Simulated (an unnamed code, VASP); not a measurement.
## Ag3O in VASP and in the unnamed code

```
CELL_PARAMETERS angstrom
5.31800 0.00000 0.00000
-2.65900 4.60552 0.00000
0.00000 0.00000 4.95100
ATOMIC_POSITIONS crystal
Ag 0.31085 0.00000 0.22280
Ag 0.00000 0.31085 0.22280
Ag 0.68915 0.68915 0.22280
Ag 0.00000 0.68915 0.77720
Ag 0.68915 0.00000 0.77720
Ag 0.31085 0.31085 0.77720
O 0.33333 0.66667 0.50000
O 0.66667 0.33333 0.50000
```

Alike in both runs: task single point; functional r2SCAN; k mesh 12 × 12 × 8; occupations gaussian, width 0.05 eV; no spin polarisation.

|  | VASP | unnamed code |
| --- | --- | --- |
| version | VASP 6.6.1 | unnamed code |
| potentials or method | VASP PAW PBE potentials, release 64 (Ag, O) | scalar-relativistic, plane waves, PAW |
| plane-wave cutoff (eV) | 520 | 500 |
| valence electrons in the cell | 78 | 126 |

The unnamed code gave:

* pressure (GPa): 0.8
* rms of the force components (eV/Å): 0.073

Which values does VASP return?

Pressure (GPa): 1.0; rms of the force components (eV/Å): 0.078.

VASP's potentials were made for PBE, not for r2SCAN. Atom by atom the forces differ by 0.005 eV/Å (rms over components). VASP's potentials hold 78 valence electrons a cell and the unnamed code's 126, so a difference there can come from the potentials and not from the codes.

How long it took:

- unnamed code: 14 min of wall time on 2 threads of an Arm Neoverse N1, started by `dft run input.yaml --threads 2 --pin off --max-ram 5120MiB --backend cpu --events-out ev --progress --plain --runs-dir out`.

Each time is that of a single run on a host shared with other jobs, which can slow it. A run may also have computed things that aren't shown. The unnamed code was a development build.
